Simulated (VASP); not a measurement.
# MnSi in VASP: notebook

Runs on MnSi. Level: PBEsol. Tasks: single point, relaxation of cell and atoms.

All numbers are computed with VASP 6.6.1; they aren't measurements. Logs are shortened: lines on timing, memory, paths and dates and some standing lists are left out, and cuts for length are marked.

## Step 1: The cell of the first run

It takes space group Pm-3m (No. 221, cubic). Conventional cell: a = 2.767 Å, b = 2.767 Å, c = 2.767 Å, α = 90.00°, β = 90.00°, γ = 90.00°. Mn (site symmetry m-3m) has 8 Si at 2.40 Å and 6 Mn at 2.77 Å within 3.2 Å. Si (site symmetry m-3m) has 8 Mn at 2.40 Å and 6 Si at 2.77 Å within 3.2 Å.

## Step 2: Single point, PBEsol

INCAR reads:

```
SYSTEM = MnSi
ALGO = Normal
EDIFF = 1E-6
ENCUT = 520
GGA = PS
ISIF = 2
ISMEAR = 0
LASPH = .True.
LCHARG = .False.
LREAL = .False.
LWAVE = .False.
NBANDS = 16
NELM = 60
PREC = Accurate
SIGMA = 0.1
```

KPOINTS reads:

```
k-points
0
Gamma
  16 16 16
  0 0 0
```

POSCAR reads:

```
MnSi
1.0
    2.7671339890      0.0000000000      0.0000000000
    0.0000000000      2.7671339890      0.0000000000
    0.0000000000      0.0000000000      2.7669643629
Mn Si
1 1
Direct
    0.5000000000      0.5000000000      0.5000000000
    0.0000000000      0.0000000000      0.0000000000
```

Potentials or basis: VASP PAW PBE potentials, release 64 (Mn_pv, Si).

Run with:

```sh
> cat potpaw_PBE.64/Mn_pv/POTCAR potpaw_PBE.64/Si/POTCAR > POTCAR
> mpirun -np 1 vasp_std > vasp.out
```

OUTCAR:

```text
SYSTEM = MnSi
   EDIFF = 1E-6
   ENCUT = 520
   GGA = PS
   ISIF = 2
   ISMEAR = 0
   LASPH = .True.
   LREAL = .False.
   NELM = 60
   PREC = Accurate

 ion  position               nearest neighbor table
   1  0.500  0.500  0.500-   2 2.40   2 2.40   2 2.40   2 2.40   2 2.40   2 2.40   2 2.40   2 2.40

   2  0.000  0.000  0.000-   1 2.40   1 2.40   1 2.40   1 2.40   1 2.40   1 2.40   1 2.40   1 2.40

  LATTYP: Found a simple tetragonal cell.
 ALAT       =     2.7671339890
 C/A-ratio  =     0.9999386997

  Lattice vectors:

 A1 = (   2.7671339890,   0.0000000000,   0.0000000000)
 A2 = (   0.0000000000,   2.7671339890,   0.0000000000)
 A3 = (   0.0000000000,   0.0000000000,   2.7669643629)

Analysis of symmetry for initial positions (statically):
=====================================================================
 Subroutine PRICEL returns:
 Original cell was already a primitive cell.

 Routine SETGRP: Setting up the symmetry group for a
 simple tetragonal supercell.

 Subroutine GETGRP returns: Found 16 space group operations
 (whereof 16 operations were pure point group operations)
 out of a pool of 16 trial point group operations.

The static configuration has the point symmetry D_4h.

Analysis of symmetry for dynamics (positions and initial velocities):
=====================================================================
 Subroutine PRICEL returns:
 Original cell was already a primitive cell.

 Routine SETGRP: Setting up the symmetry group for a
 simple tetragonal supercell.

 Subroutine GETGRP returns: Found 16 space group operations
 (whereof 16 operations were pure point group operations)
 out of a pool of 16 trial point group operations.

The dynamic configuration has the point symmetry D_4h.

 Subroutine INISYM returns: Found 16 space group operations
 (whereof 16 operations are pure point group operations),
 and found     1 'primitive' translations

----------------------------------------------------------------------------------------

                                     Primitive cell

  volume of cell :      21.1867

  direct lattice vectors                    reciprocal lattice vectors
     2.767133989  0.000000000  0.000000000     0.361384741  0.000000000  0.000000000
     0.000000000  2.767133989  0.000000000     0.000000000  0.361384741  0.000000000
     0.000000000  0.000000000  2.766964363     0.000000000  0.000000000  0.361406895

  length of vectors
     2.767133989  2.767133989  2.766964363     0.361384741  0.361384741  0.361406895

  position of ions in fractional coordinates (direct lattice)
     0.500000000  0.500000000  0.500000000
     0.000000000  0.000000000  0.000000000

  ion indices of the primitive-cell ions
   primitive index   ion index
                 1           1
                 2           2

----------------------------------------------------------------------------------------

 KPOINTS: k-points

Automatic generation of k-mesh.
 Grid dimensions read from file:
 generate k-points for:   16   16   16

 Generating k-lattice:

  Cartesian coordinates                     Fractional coordinates (reciprocal lattice)
     0.022586546  0.000000000  0.000000000     0.062500000  0.000000000  0.000000000
     0.000000000  0.022586546  0.000000000     0.000000000  0.062500000  0.000000000
     0.000000000  0.000000000  0.022587931     0.000000000  0.000000000  0.062500000

  Length of vectors
     0.022586546  0.022586546  0.022587931

  Shift w.r.t. Gamma in fractional coordinates (k-lattice)
     0.000000000  0.000000000  0.000000000

 Subroutine IBZKPT returns following result:
 ===========================================

 Found    405 irreducible k-points:

 Following reciprocal coordinates:
            Coordinates               Weight
  0.000000  0.000000  0.000000      1.000000
  0.062500  0.000000  0.000000      4.000000
  0.125000  0.000000  0.000000      4.000000
  0.187500  0.000000  0.000000      4.000000
  0.250000  0.000000  0.000000      4.000000
  0.312500  0.000000  0.000000      4.000000
[... 16 lines left out ...]
  0.437500  0.125000  0.000000      8.000000
  0.500000  0.125000  0.000000      4.000000
 [... further k-points ...]
   k-points           NKPTS =    405   k-points in BZ     NKDIM =    405   number of bands    NBANDS=     16
   number of dos      NEDOS =    301   number of ions     NIONS =      2
   total plane-waves  NPLWV =  13824
   dimension x,y,z NGX =    24 NGY =   24 NGZ =   24
   dimension x,y,z NGXF=    48 NGYF=   48 NGZF=   48
   ions per type =               1   1
   NGX,Y,Z   is equivalent  to a cutoff of  14.42, 14.42, 14.42 a.u.
   NGXF,Y,Z  is equivalent  to a cutoff of  28.84, 28.84, 28.84 a.u.
 SYSTEM =  MnSi
   PREC   = accura    normal or accurate (medium, high low for compatibility)
   ISTART =      0    job   : 0-new  1-cont  2-samecut
   ICHARG =      2    charge: 1-file 2-atom 10-const
   ISPIN  =      1    spin polarized calculation?
   LNONCOLLINEAR =      F non collinear calculations
   LSORBIT =      F    spin-orbit coupling
   LASPH  =      T    aspherical Exc in radial PAW
   ENCUT  =  520.0 eV  38.22 Ry    6.18 a.u.   5.15  5.15  5.14*2*pi/ulx,y,z
   NELM   =     60;   NELMIN=  2; NELMDL= -5     # of ELM steps
   EDIFF  = 0.1E-05   stopping-criterion for ELM
   LREAL  =      F    real-space projection
   EDIFFG = 0.1E-04   stopping-criterion for IOM
   NSW    =      0    number of steps for IOM
   IBRION =     -1    ionic relax: 0-MD 1-quasi-New 2-CG
   NFREE  =      0    steps in history (QN), initial steepest desc. (CG)
   ISIF   =      2    stress and relaxation
   ISYM   =      2    0-nonsym 1-usesym 2-fastsym
   POTIM  = 0.5000    time-step for ionic-motion
   TEBEG  =    0.0;   TEEND  =   0.0 temperature during run
   PSTRESS=    0.0 pullay stress
   NELECT =      17.0000    total number of electrons
   NUPDOWN=      -1.0000    fix difference up-down
   EMIN   =  10.00;   EMAX   =-10.00  energy-range for DOS
   EFERMI =   0.00;   METHOD = LEGACY
   ISMEAR =     0;   SIGMA  =   0.10  broadening in eV -4-tet -1-fermi 0-gaus
   EFERMI_NEDOS =   21; number of points for ismear=-14 and -15
   IALGO  =     38    algorithm
   IMIX   =      4    mixing-type and parameters
     AMIX     =   0.40;   BMIX     =  1.00
     AMIX_MAG =   1.60;   BMIX_MAG =  1.00
  volume/ion in A,a.u.               =      10.59        71.49
  Fermi-wavevector in a.u.,A,eV,Ry     =   1.521259  2.874763 31.486996  2.314229
  Thomas-Fermi vector in A             =   2.629998
   LORBIT       =      0    0 simple, 1 ext, 2 COOP (PROOUT), +10 PAW based schemes
   GGA     = PS    functional components
   LHFCALC =     F    Hartree Fock is set to
   AEXX    =    0.0000 exact exchange contribution
   IVDW    =     0    specifies the selected vdW correction
   LEPSILON=     F    determine dielectric tensor
   LRPA    =     F    only Hartree local field effects (RPA)
 non-spin polarized calculation
 Gauss-broadening in eV      SIGMA  =   0.10
  energy-cutoff  :      520.00
  volume of cell :       21.19
 maximum number of plane-waves:       587
 NGX is ok and might be reduce to    24
   NGX = 11   NGY = 11   NGZ = 11

 number of electron      16.9999992 magnetization

 Free energy of the ion-electron system (eV)
  ---------------------------------------------------
  ext. energy  EPLUGINS =         0.00000000
  ---------------------------------------------------
  free energy    TOTEN  =       -16.36793353 eV

  energy without entropy =      -16.35808794  energy(sigma->0) =      -16.36301074

 E-fermi :  12.2095     XC(G=0): -13.3831

 val. band max:       12.2087323094   @ k =   0.4375   0.3750   0.3750
 cond. band min:      12.2102821144   @ k =   0.3750   0.3125   0.5000
 fundamental gap:      0.0015498051
 Fermi energy:        12.2095383195

 k-point     1 :       0.0000    0.0000    0.0000
  band No.  band energies     occupation
      1     -34.9904      2.00000
      2     -34.9904      2.00000
      3     -34.9903      2.00000
      4      -1.1972      2.00000
      5       9.2176      2.00000
      6       9.2178      2.00000
[... 8 lines left out ...]
     15      26.5685      0.00000
     16      33.1026      0.00000

 k-point     2 :       0.0625    0.0000    0.0000
  band No.  band energies     occupation
      1     -34.9967      2.00000
      2     -34.9899      2.00000
      3     -34.9898      2.00000
      4      -1.1189      2.00000
      5       9.1688      2.00000
      6       9.2519      2.00000
[... 8 lines left out ...]
     15      26.8046      0.00000
     16      32.3160      0.00000

 k-point     3 :       0.1250    0.0000    0.0000
  band No.  band energies     occupation
      1     -35.0144      2.00000
      2     -34.9883      2.00000
      3     -34.9882      2.00000
      4      -0.8853      2.00000
      5       8.9848      2.00000
      6       9.3510      2.00000
[... 8 lines left out ...]
     15      27.5552      0.00000
     16      30.8578      0.00000

 k-point     4 :       0.1875    0.0000    0.0000
  band No.  band energies     occupation
      1     -35.0410      2.00000
      2     -34.9860      2.00000
      3     -34.9859      2.00000
      4      -0.5012      2.00000
      5       8.5733      2.00000
      6       9.5057      2.00000
[... 8 lines left out ...]
     15      28.8442      0.00000
     16      29.3037      0.00000
[... 324 lines left out ...]
 k-point    22 :       0.3750    0.1250    0.0000
  band No.  band energies     occupation
      1     -35.1263      2.00000
      2     -35.0011      2.00000
      3     -34.9760      2.00000
      4       1.6929      2.00000
      5       6.1036      2.00000
      6       9.9710      2.00000
[... 8 lines left out ...]
     15      25.2057      0.00000
     16      26.4031      0.00000

 k-point    23 :       0.4375    0.1250    0.0000
  band No.  band energies     occupation
      1     -35.1437      2.00000
      2     -34.9995      2.00000
      3     -34.9744      2.00000
      4       2.4633      2.00000
      5       5.1354      2.00000
      6      10.1878      2.00000
[... 8 lines left out ...]
     15      24.1020      0.00000
     16      26.8106      0.00000

 k-point    24 :       0.5000    0.1250    0.0000
  band No.  band energies     occupation
      1     -35.1498      2.00000
      2     -34.9989      2.00000
      3     -34.9739      2.00000
      4       2.9181      2.00000
      5       4.6103      2.00000
      6      10.3606      2.00000
[... 8 lines left out ...]
     15      23.5135      0.00000
     16      26.9771      0.00000

 [... further k-points ...]
[... 5 lines left out ...]
  --------------------------------------------------------------------------------------
  -------------------------------------------------------------------------------------
  Total        0.0371869      0.0371869      0.0386504      0.0000000      0.0000000      0.0000000
  in kB        2.8121362      2.8121362      2.9228109      0.0000000      0.0000000      0.0000000
  external PRESSURE =       2.8490278 kB  Pullay stress =       0.0000000 kB

 VOLUME and BASIS-vectors are now :
 -----------------------------------------------------------------------------
  energy-cutoff  :      520.00
  volume of cell :       21.19
      direct lattice vectors                 reciprocal lattice vectors
     2.767133989  0.000000000  0.000000000     0.361384741  0.000000000  0.000000000
     0.000000000  2.767133989  0.000000000     0.000000000  0.361384741  0.000000000
     0.000000000  0.000000000  2.766964363     0.000000000  0.000000000  0.361406895

 POSITION                                       TOTAL-FORCE (eV/Angst)
 -----------------------------------------------------------------------------------
      1.38357      1.38357      1.38348         0.000000      0.000000      0.000000
      0.00000      0.00000      0.00000         0.000000      0.000000      0.000000
 -----------------------------------------------------------------------------------
    total drift:                                0.000000     -0.000000     -0.000000

  FREE ENERGIE OF THE ION-ELECTRON SYSTEM (eV)
  ---------------------------------------------------
  free  energy   TOTEN  =       -16.3679335331 eV

  energy  without entropy=      -16.3580879382  energy(sigma->0) =      -16.36301074
```

It took 34 s on 1 thread of Intel Xeon 6975P-C (Granite Rapids), shared host; peak memory 0.24 GiB.

Results:

```
Free energy : -16.3679 eV
Pressure    : 0.3 GPa
```

Levels at points of the mesh, in eV from the Fermi level:
| k point | band 7 | band 8 | band 9 | band 10 | band 11 | band 12 |
| --- | --- | --- | --- | --- | --- | --- |
| (0.00, 0.00, 0.00) | 0.44 | 0.44 | 0.44 | 4.01 | 4.01 | 4.01 |
| (0.50, 0.00, 0.00) | -1.39 | -1.39 | 0.66 | 1.78 | 7.10 | 9.71 |
| (0.50, 0.50, 0.00) | -2.92 | -0.73 | -0.73 | 1.45 | 3.80 | 4.27 |
| (0.00, 0.00, 0.50) | -1.39 | -1.39 | 0.66 | 1.78 | 7.10 | 9.71 |
| (0.50, 0.00, 0.50) | -2.92 | -0.73 | -0.73 | 1.45 | 3.80 | 4.27 |
| (0.50, 0.50, 0.50) | -0.94 | 1.51 | 1.51 | 2.65 | 2.65 | 2.65 |

Caveat: the PAW data sets were made with another functional, which shifts forces and pressure a little. Spin polarisation is off, so any magnetic state and its effect on volume and gap are missing.

## Step 3: Relaxation of cell and atoms, PBEsol

INCAR reads:

```
PREC = Accurate
ENCUT = 600
EDIFF = 1E-6
ISMEAR = 0
SIGMA = 0.1
LREAL = False
LASPH = True
NELM = 80
ALGO = Normal
ISIF = 3
LWAVE = False
LCHARG = False
GGA = PS
IBRION = 2
NSW = 80
EDIFFG = -0.01
```

KPOINTS reads:

```
Automatic mesh
0
Gamma
  16 16 16
```

POSCAR reads:

```
MnSi
1.0
    2.7532878730      0.0000000000      0.0000000000
    0.0000000000      2.7532878730      0.0000000000
    0.0000000000      0.0000000000      2.7909599784
Mn Si
1 1
Direct
    0.5000000000      0.5000000000      0.5000000000
    0.0000000000      0.0000000000      0.0000000000
```

Potentials or basis: VASP PAW PBE potentials, release 64 (Mn_pv, Si).

Run with:

```sh
> cat potpaw_PBE.64/Mn_pv/POTCAR potpaw_PBE.64/Si/POTCAR > POTCAR
> mpirun -np 1 vasp_std > vasp.out
```

Run time: 80 s. Hardware: 1 thread of Intel Xeon 6975P-C (Granite Rapids), shared host; peak memory 0.26 GiB.

The run converged. Its results:

```yaml
Free_energy: -16.3680 eV
Relaxed_volume: 10.60 Å³/atom
Relaxed_cell: a = 2.768 Å, b = 2.768 Å, c = 2.768 Å, α = 90.00°, β = 90.00°, γ = 90.00°
Space_group_after_relaxing_to_0.05_Å: Pm-3m (No. 221)
Energy_gained_by_relaxing: 0.8 meV/atom
Ionic_steps: 5
Pressure_after_relaxing: 0.0 GPa
```

The path:
```tsv
step	energy change (eV)	largest force (eV/Å)	pressure (GPa)	volume (Å³)
1	0.0000	0.0000	0.63	21.16
2	-0.0010	0.0000	-0.91	21.28
3	-0.0010	0.0000	-0.91	21.28
4	-0.0015	0.0000	0.21	21.19
5	-0.0015	0.0000	0.00	21.21
```

Final structure:
```xyz
2
Lattice="2.7682 0.0000 0.0000 0.0000 2.7682 0.0000 0.0000 0.0000 2.7676" Properties=species:S:1:pos:R:3 pbc="T T T"
Mn    1.3841    1.3841    1.3838
Si    0.0000    0.0000    0.0000
```

Levels at points of the mesh, in eV from the Fermi level:
```csv
k point,band 6,band 7,band 8,band 9,band 10,band 11,band 12
"(0.00, 0.00, 0.00)",-2.99,0.43,0.44,0.44,4.00,4.00,4.01
"(0.50, 0.00, 0.00)",-1.93,-1.39,-1.39,0.66,1.78,7.10,9.71
"(0.50, 0.50, 0.00)",-4.28,-2.92,-0.72,-0.72,1.45,3.79,4.27
"(0.00, 0.00, 0.50)",-1.93,-1.39,-1.39,0.66,1.78,7.10,9.70
"(0.50, 0.00, 0.50)",-4.27,-2.92,-0.73,-0.72,1.45,3.79,4.27
"(0.50, 0.50, 0.50)",-5.36,-0.95,1.51,1.51,2.65,2.65,2.65
```

Caveat: the PAW data sets were made with another functional, which shifts forces and pressure a little. Spin polarisation is off, so any magnetic state and its effect on volume and gap are missing.
